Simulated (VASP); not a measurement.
Crystal: Pd.

```
Pd
1.0
     0.00000    1.95262    1.95262
     1.95262    0.00000    1.95262
     1.95262    1.95262    0.00000
Pd
1
Direct
  0.00000 0.00000 0.00000
```

Base run:

* Program: VASP 6.6.1
* Functional: r2SCAN
* Potentials or basis: VASP PAW PBE potentials, release 64 (Pd)
* Cutoff: 550 eV
* k mesh: 13 × 13 × 13
* Occupations: methfessel-paxton, width 0.1 eV
* Spin: no spin polarisation

Its results: band gap on the k mesh zero (bands 5 and 6 overlap by 1.61 eV); pressure 1.0 GPa.

Problem. The run is repeated on the same cell with these changes: k mesh from 13 × 13 × 13 to 10 × 10 × 10. What comes out?

Solution. Band gap on the k mesh zero (bands 5 and 6 overlap by 1.64 eV); pressure 0.6 GPa.

Caveats: the PAW data sets were made with another functional, which shifts forces and pressure a little.

Of two timed runs behind this (r2SCAN single point), the shorter took 38 s of wall time and the longer 46 s, on one MPI rank of Intel Xeon (Emerald Rapids) or Intel Xeon 8481C. Launch command: `mpirun -np 1 vasp_std > vasp.out`. The hosts were shared, so the times are rough.
